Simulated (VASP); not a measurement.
# Fe2RuS3 (Cmcm) in VASP: single point with PBE

Aim: the single point of Fe2RuS3 with PBE.

Everything below comes from runs of VASP 6.6.1. Logs are shortened: lines on timing, memory, paths and dates and some standing lists are left out, and cuts for length are marked.

## 1. The cell of the first run

The structure is orthorhombic, space group Cmcm (No. 63). The conventional cell has a = 8.583 Å, b = 10.443 Å, c = 4.943 Å, α = 90.00°, β = 90.00°, γ = 90.00°. Ru (site symmetry m2m) has 10 S at 3.23 to 3.49 Å and 8 Fe at 3.75 to 3.87 Å within 4.2 Å. Fe (site symmetry 2) has 4 S at 1.99 to 2.11 Å and 3 Fe at 2.43 to 2.47 Å within 2.6 Å. S (site symmetry m2m) has 4 Fe at 2.11 Å within 2.8 Å. Within 2.6 Å of S (site symmetry m) lie 2 Fe at 1.99 Å.

## 2. Single point, PBE

INCAR reads:

```
SYSTEM = Fe2RuS3
  ALGO = Normal
  EDIFF = 1E-6
  ENCUT = 520
  GGA = PE
  ISIF = 2
  ISMEAR = -1
  LASPH = .TRUE.
  LCHARG = .FALSE.
  LREAL = .FALSE.
  LUSENCCL = .FALSE.
  LWAVE = .FALSE.
  NBANDS = 60
  NELM = 80
  PREC = Accurate
  SIGMA = 0.1
```

KPOINTS reads:

```
k-points
0
G
  5 5 7
  0 0 0
```

POSCAR reads:

```
Fe2RuS3
1.0
    4.2914240000      5.2215870000      0.0000000000
    4.2914240000     -5.2215870000      0.0000000000
    0.0000000000      0.0000000000     -4.9427140000
Ru Fe S
2 4 6
Direct
    0.6684000000      0.3316000000      0.7500000000
    0.3316000000      0.6684000000      0.2500000000
    0.8582000000      0.8582000000      0.0000000000
    0.1418000000      0.1418000000      0.5000000000
    0.1418000000      0.1418000000      0.0000000000
    0.8582000000      0.8582000000      0.5000000000
    0.1155000000      0.8845000000      0.7500000000
    0.8845000000      0.1155000000      0.2500000000
    0.6234000000      0.8370000000      0.7500000000
    0.3766000000      0.1630000000      0.2500000000
    0.8370000000      0.6234000000      0.2500000000
    0.1630000000      0.3766000000      0.7500000000
```

Potentials or basis: VASP PAW PBE potentials, release 64 (Ru_pv, Fe, S).

On the command line:

```sh
> cat potpaw_PBE.64/Ru_pv/POTCAR potpaw_PBE.64/Fe/POTCAR potpaw_PBE.64/S/POTCAR > POTCAR
> mpirun -np 1 vasp_std > vasp.out
```

OUTCAR:

```text
SYSTEM = Fe2RuS3
   EDIFF = 1E-6
   ENCUT = 520
   GGA = PE
   ISIF = 2
   ISMEAR = -1
   LASPH = .TRUE.
   LREAL = .FALSE.
   NELM = 80
   PREC = Accurate

 ion  position               nearest neighbor table
   1  0.668  0.332  0.750-
   2  0.332  0.668  0.250-
   3  0.858  0.858  0.000-   9 1.99  11 1.99   7 2.11   8 2.11   5 2.43   6 2.47   6 2.47
   4  0.142  0.142  0.500-  10 1.99  12 1.99   7 2.11   8 2.11   6 2.43   5 2.47   5 2.47
   5  0.142  0.142  0.000-  10 1.99  12 1.99   7 2.11   8 2.11   3 2.43   4 2.47   4 2.47
   6  0.858  0.858  0.500-   9 1.99  11 1.99   7 2.11   8 2.11   4 2.43   3 2.47   3 2.47
   7  0.115  0.885  0.750-   3 2.11   4 2.11   5 2.11   6 2.11
   8  0.885  0.115  0.250-   3 2.11   4 2.11   5 2.11   6 2.11
   9  0.623  0.837  0.750-   3 1.99   6 1.99
  10  0.377  0.163  0.250-   4 1.99   5 1.99
  11  0.837  0.623  0.250-   3 1.99   6 1.99
  12  0.163  0.377  0.750-   4 1.99   5 1.99

  LATTYP: Found a base centered orthorhombic cell.
 ALAT       =     8.5828480000
 B/A-ratio  =     1.2167492655
 C/A-ratio  =     0.5758827373

  Lattice vectors:

 A1 = (   4.2914240000,   5.2215870000,   0.0000000000)
 A2 = (   4.2914240000,  -5.2215870000,   0.0000000000)
 A3 = (   0.0000000000,   0.0000000000,  -4.9427140000)

Analysis of symmetry for initial positions (statically):
=====================================================================
 Subroutine PRICEL returns:
 Original cell was already a primitive cell.

 Routine SETGRP: Setting up the symmetry group for a
 base centered orthorhombic supercell.

 Subroutine GETGRP returns: Found  8 space group operations
 (whereof  4 operations were pure point group operations)
 out of a pool of  8 trial point group operations.

The static configuration has the point symmetry C_2h.
 The point group associated with its full space group is D_2h.

Analysis of symmetry for dynamics (positions and initial velocities):
=====================================================================
 Subroutine PRICEL returns:
 Original cell was already a primitive cell.

 Routine SETGRP: Setting up the symmetry group for a
 base centered orthorhombic supercell.

 Subroutine GETGRP returns: Found  8 space group operations
 (whereof  4 operations were pure point group operations)
 out of a pool of  8 trial point group operations.

The dynamic configuration has the point symmetry C_2h.
 The point group associated with its full space group is D_2h.

 Subroutine INISYM returns: Found  8 space group operations
 (whereof  4 operations are pure point group operations),
 and found     1 'primitive' translations

----------------------------------------------------------------------------------------

                                     Primitive cell

  volume of cell :     221.5131

  direct lattice vectors                    reciprocal lattice vectors
     4.291424000  5.221587000  0.000000000     0.116511442  0.095756328  0.000000000
     4.291424000 -5.221587000  0.000000000     0.116511442 -0.095756328  0.000000000
     0.000000000  0.000000000 -4.942714000     0.000000000  0.000000000 -0.202317998

  length of vectors
     6.758793587  6.758793587  4.942714000     0.150811772  0.150811772  0.202317998

  position of ions in fractional coordinates (direct lattice)
     0.668400000  0.331600000  0.750000000
     0.331600000  0.668400000  0.250000000
     0.858200000  0.858200000  0.000000000
     0.141800000  0.141800000  0.500000000
     0.141800000  0.141800000  0.000000000
     0.858200000  0.858200000  0.500000000
     0.115500000  0.884500000  0.750000000
     0.884500000  0.115500000  0.250000000
     0.623400000  0.837000000  0.750000000
     0.376600000  0.163000000  0.250000000
     0.837000000  0.623400000  0.250000000
     0.163000000  0.376600000  0.750000000

  ion indices of the primitive-cell ions
   primitive index   ion index
                 1           1
                 2           2
                 3           3
                 4           4
                 5           5
                 6           6
                 7           7
                 8           8
                 9           9
                10          10
                11          11
                12          12

----------------------------------------------------------------------------------------

 KPOINTS: k-points

Automatic generation of k-mesh.
 Grid dimensions read from file:
 generate k-points for:    5    5    7

 Generating k-lattice:

  Cartesian coordinates                     Fractional coordinates (reciprocal lattice)
     0.023302288  0.019151266  0.000000000     0.200000000  0.000000000  0.000000000
     0.023302288 -0.019151266  0.000000000     0.000000000  0.200000000  0.000000000
     0.000000000  0.000000000 -0.028902571     0.000000000  0.000000000  0.142857143

  Length of vectors
     0.030162354  0.030162354  0.028902571

  Shift w.r.t. Gamma in fractional coordinates (k-lattice)
     0.000000000  0.000000000  0.000000000

 Subroutine IBZKPT returns following result:
 ===========================================

 Found     36 irreducible k-points:

 Following reciprocal coordinates:
            Coordinates               Weight
  0.000000  0.000000  0.000000      1.000000
  0.200000  0.000000  0.000000      4.000000
  0.400000  0.000000  0.000000      4.000000
  0.200000  0.200000  0.000000      2.000000
  0.400000  0.200000  0.000000      4.000000
 -0.400000  0.200000  0.000000      4.000000
[... 16 lines left out ...]
  0.400000  0.200000  0.285714      8.000000
 -0.400000  0.200000  0.285714      8.000000
 [... further k-points ...]
   k-points           NKPTS =     36   k-points in BZ     NKDIM =     36   number of bands    NBANDS=     60
   number of dos      NEDOS =    301   number of ions     NIONS =     12
   total plane-waves  NPLWV = 100000
   dimension x,y,z NGX =    50 NGY =   50 NGZ =   40
   dimension x,y,z NGXF=   100 NGYF=  100 NGZF=   80
   ions per type =               2   4   6
   NGX,Y,Z   is equivalent  to a cutoff of  12.30, 12.30, 13.45 a.u.
   NGXF,Y,Z  is equivalent  to a cutoff of  24.60, 24.60, 26.91 a.u.
 SYSTEM =  Fe2RuS3
   PREC   = accura    normal or accurate (medium, high low for compatibility)
   ISTART =      0    job   : 0-new  1-cont  2-samecut
   ICHARG =      2    charge: 1-file 2-atom 10-const
   ISPIN  =      1    spin polarized calculation?
   LNONCOLLINEAR =      F non collinear calculations
   LSORBIT =      F    spin-orbit coupling
   LASPH  =      T    aspherical Exc in radial PAW
   ENCUT  =  520.0 eV  38.22 Ry    6.18 a.u.  12.57 12.57  9.19*2*pi/ulx,y,z
   NELM   =     80;   NELMIN=  2; NELMDL= -5     # of ELM steps
   EDIFF  = 0.1E-05   stopping-criterion for ELM
   LREAL  =      F    real-space projection
   EDIFFG = 0.1E-04   stopping-criterion for IOM
   NSW    =      0    number of steps for IOM
   IBRION =     -1    ionic relax: 0-MD 1-quasi-New 2-CG
   NFREE  =      0    steps in history (QN), initial steepest desc. (CG)
   ISIF   =      2    stress and relaxation
   ISYM   =      2    0-nonsym 1-usesym 2-fastsym
   POTIM  = 0.5000    time-step for ionic-motion
   TEBEG  =    0.0;   TEEND  =   0.0 temperature during run
   PSTRESS=    0.0 pullay stress
   NELECT =      96.0000    total number of electrons
   NUPDOWN=      -1.0000    fix difference up-down
   EMIN   =  10.00;   EMAX   =-10.00  energy-range for DOS
   EFERMI =   0.00;   METHOD = LEGACY
   ISMEAR =    -1;   SIGMA  =   0.10  broadening in eV -4-tet -1-fermi 0-gaus
   EFERMI_NEDOS =   21; number of points for ismear=-14 and -15
   IALGO  =     38    algorithm
   IMIX   =      4    mixing-type and parameters
     AMIX     =   0.40;   BMIX     =  1.00
     AMIX_MAG =   1.60;   BMIX_MAG =  1.00
  volume/ion in A,a.u.               =      18.46       124.57
  Fermi-wavevector in a.u.,A,eV,Ry     =   1.238888  2.341159 20.882819  1.534844
  Thomas-Fermi vector in A             =   2.373395
   LORBIT       =      0    0 simple, 1 ext, 2 COOP (PROOUT), +10 PAW based schemes
   GGA     = PE    functional components
   LHFCALC =     F    Hartree Fock is set to
   AEXX    =    0.0000 exact exchange contribution
   IVDW    =     0    specifies the selected vdW correction
   LEPSILON=     F    determine dielectric tensor
   LRPA    =     F    only Hartree local field effects (RPA)
 non-spin polarized calculation
  energy-cutoff  :      520.00
  volume of cell :      221.51
 maximum number of plane-waves:      5999
 NGX is ok and might be reduce to    50
   NGX = 25   NGY = 25   NGZ = 19

 number of electron      96.0000028 magnetization

 Free energy of the ion-electron system (eV)
  ---------------------------------------------------
  ext. energy  EPLUGINS =         0.00000000
  ---------------------------------------------------
  free energy    TOTEN  =       -68.78915306 eV

  energy without entropy =      -68.16304572  energy(sigma->0) =      -68.47609939

 E-fermi :   5.0980     XC(G=0): -10.2633

 val. band max:        5.0845916811   @ k =  -0.4000   0.2000   0.2857
 cond. band min:       5.0989609027   @ k =   0.2000   0.0000   0.0000
 fundamental gap:      0.0143692216
 Fermi energy:         5.0979668121

 k-point     1 :       0.0000    0.0000    0.0000
  band No.  band energies     occupation
      1     -36.3886      2.00000
      2     -36.3886      2.00000
      3     -36.3814      2.00000
      4     -36.3802      2.00000
      5     -36.3747      2.00000
      6     -36.3742      2.00000
[... 52 lines left out ...]
     59       6.5250      0.00000
     60       6.8943      0.00000

 k-point     2 :       0.2000    0.0000    0.0000
  band No.  band energies     occupation
      1     -36.3886      2.00000
      2     -36.3886      2.00000
      3     -36.3814      2.00000
      4     -36.3802      2.00000
      5     -36.3747      2.00000
      6     -36.3742      2.00000
[... 52 lines left out ...]
     59       6.7636      0.00000
     60       7.1688      0.00000

 k-point     3 :       0.4000    0.0000    0.0000
  band No.  band energies     occupation
      1     -36.3887      2.00000
      2     -36.3885      2.00000
      3     -36.3814      2.00000
      4     -36.3802      2.00000
      5     -36.3747      2.00000
      6     -36.3742      2.00000
[... 1312 lines left out ...]
     59       7.0227      0.00000
     60       7.1566      0.00000

 k-point    24 :      -0.4000    0.2000    0.2857
  band No.  band energies     occupation
      1     -36.3887      2.00000
      2     -36.3885      2.00000
      3     -36.3812      2.00000
      4     -36.3805      2.00000
      5     -36.3747      2.00000
      6     -36.3744      2.00000
[... 52 lines left out ...]
     59       6.7961      0.00000
     60       7.2490      0.00000

 [... further k-points ...]

------------------------ aborting loop because EDIFF is reached ----------------------------------------

  FORCE on cell =-STRESS in cart. coord.  units (eV):
  Direction    XX          YY          ZZ          XY          YZ          ZX
  --------------------------------------------------------------------------------------
  -------------------------------------------------------------------------------------
  Total        8.2364854      5.7996756     12.2343141      0.0000000      0.0000000      0.0000000
  in kB       59.5734970     41.9483482     88.4893054      0.0000000      0.0000000      0.0000000
  external PRESSURE =      63.3370502 kB  Pullay stress =       0.0000000 kB

 VOLUME and BASIS-vectors are now :
 -----------------------------------------------------------------------------
  energy-cutoff  :      520.00
  volume of cell :      221.51
      direct lattice vectors                 reciprocal lattice vectors
     4.291424000  5.221587000  0.000000000     0.116511442  0.095756328  0.000000000
     4.291424000 -5.221587000  0.000000000     0.116511442 -0.095756328  0.000000000
     0.000000000  0.000000000 -4.942714000     0.000000000  0.000000000 -0.202317998

 POSITION                                       TOTAL-FORCE (eV/Angst)
 -----------------------------------------------------------------------------------
      4.29142      1.75863     -3.70704         0.000000      0.030850      0.000000
      4.29142     -1.75863     -1.23568         0.000000     -0.030850      0.000000
      7.36580      0.00000      0.00000         0.243475      0.000000     -0.000000
      1.21705      0.00000     -2.47136        -0.243475      0.000000     -0.000000
      1.21705      0.00000      0.00000        -0.243475      0.000000      0.000000
      7.36580      0.00000     -2.47136         0.243475      0.000000      0.000000
      4.29142     -4.01540     -3.70704         0.000000      2.197460     -0.000000
      4.29142      4.01540     -1.23568         0.000000     -2.197460     -0.000000
      6.26720     -1.11533     -3.70704        -2.682349     -2.986765      0.000000
      2.31565      1.11533     -1.23568         2.682349      2.986765      0.000000
      6.26720      1.11533     -1.23568        -2.682349      2.986765     -0.000000
      2.31565     -1.11533     -3.70704         2.682349     -2.986765      0.000000
 -----------------------------------------------------------------------------------
    total drift:                                0.000000      0.000000     -0.000000

  FREE ENERGIE OF THE ION-ELECTRON SYSTEM (eV)
  ---------------------------------------------------
  free  energy   TOTEN  =       -68.7891530615 eV

  energy  without entropy=      -68.1630457220  energy(sigma->0) =      -68.47609939
```

It took 4.9 min on 1 × NVIDIA H100 80GB with 1 thread of AMD EPYC 7R13 (Zen 3), shared host; peak memory 1.6 GiB.

What came out:

- Free energy: -68.7892 eV
- Pressure: 6.3 GPa
- Largest force: 4.014 eV/Å
- Band gap on the k mesh: zero (band 48 reaches 5.04 eV, above the bottom of band 49 at 5.01 eV)

Forces in eV/Å, atoms in the order of the input:
```
Ru   0.000  0.031  0.000
Ru   0.000 -0.031  0.000
Fe   0.243  0.000  0.000
Fe  -0.243  0.000  0.000
Fe  -0.243  0.000  0.000
Fe   0.243  0.000  0.000
S    0.000  2.197  0.000
S    0.000 -2.197  0.000
S   -2.682 -2.987  0.000
S    2.682  2.987  0.000
S   -2.682  2.987  0.000
S    2.682 -2.987  0.000
```

Levels at points of the mesh, in eV from the Fermi level:
```tsv
k point	band 45	band 46	band 47	band 48	band 49	band 50	band 51	band 52
(0.00, 0.00, 0.00)	-0.33	-0.28	-0.19	-0.18	-0.05	0.08	0.20	0.71
```

Caveat: the run has no spin polarisation; forces of over 1 eV/Å act on the atoms, so gaps and moduli don't describe the material at rest. Spin polarisation is off, so any magnetic state and its effect on volume and gap are missing.
